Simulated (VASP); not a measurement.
Write the native input for VASP 6.6.1 that does the following.

- Task: single point
- Functional: PBEsol
- Potentials or basis: VASP PAW PBE potentials, release 64 (Al)
- Cutoff: 520 eV
- k mesh: 15 × 15 × 1
- Occupations: fermi-dirac, width 0.1 eV
- Spin: no spin polarisation
- Dipole correction: yes
- k mesh for the DOS: 23 × 23 × 1
- Occupations for the DOS: tetrahedron
- Further INCAR settings: ALGO = Normal; EDIFF = 1e-06

The system is Al, a slab with vacuum.

```
CELL_PARAMETERS angstrom
2.83960 0.00000 0.00000
-1.41980 2.45916 0.00000
0.00000 0.00000 25.27410
ATOMIC_POSITIONS crystal
Al 0.83333 0.16667 0.31653
Al 0.16667 0.83333 0.40826
Al 0.50000 0.50000 0.50000
Al 0.83333 0.16667 0.59174
Al 0.16667 0.83333 0.68347
```

These files were run (other wordings do the same):

POSCAR

```
Al
1.0
    2.8395982910      0.0000000000      0.0000000000
   -1.4197991455      2.4591642566      0.0000000000
    0.0000000000      0.0000000000     25.2741000000
Al
5
Direct
    0.8333333330      0.1666666670      0.3165297840
    0.1666666670      0.8333333330      0.4082648917
    0.5000000000      0.5000000000      0.5000000000
    0.8333333330      0.1666666670      0.5917351083
    0.1666666670      0.8333333330      0.6834702160
```

INCAR.step1

```
PREC = Accurate
ENCUT = 520
EDIFF = 1E-6
ISMEAR = -1
SIGMA = 0.1
LREAL = False
LASPH = True
NELM = 80
ALGO = Normal
ISIF = 2
LWAVE = False
LCHARG = True
LDIPOL = True
IDIPOL = 3
DIPOL = 0.5 0.5 0.500
GGA = PS
NBANDS = 16
```

KPOINTS.step1

```
Automatic mesh
0
Gamma
  15 15 1
```

INCAR.step2

```
PREC = Accurate
ENCUT = 520
EDIFF = 1E-6
ISMEAR = -5
SIGMA = 0.1
LREAL = False
LASPH = True
NELM = 80
ALGO = Normal
ISIF = 2
LWAVE = False
LCHARG = False
LDIPOL = True
IDIPOL = 3
DIPOL = 0.5 0.5 0.500
GGA = PS
LORBIT = 11
NEDOS = 1001
ICHARG = 11
```

KPOINTS.step2

```
Automatic mesh
0
Gamma
  23 23 1
```

Potentials or basis: VASP PAW PBE potentials, release 64 (Al).

Run with:

```sh
$ cat potpaw_PBE.64/Al/POTCAR > POTCAR
$ cp INCAR.step1 INCAR
$ cp KPOINTS.step1 KPOINTS
$ mpirun -np 1 vasp_std > vasp.out
$ cp INCAR.step2 INCAR
$ cp KPOINTS.step2 KPOINTS
$ mpirun -np 1 vasp_std > vasp.out
```

It gave:

| Item | Value |
| --- | --- |
| Valence electrons inside the program's atomic spheres | Al 0.76, 0.78 (each value once) |

It took 4.1 min on 1 thread of AMD EPYC 7R43 64-Core Processor (Zen 3) (shared host), peak memory 0.29 GiB.
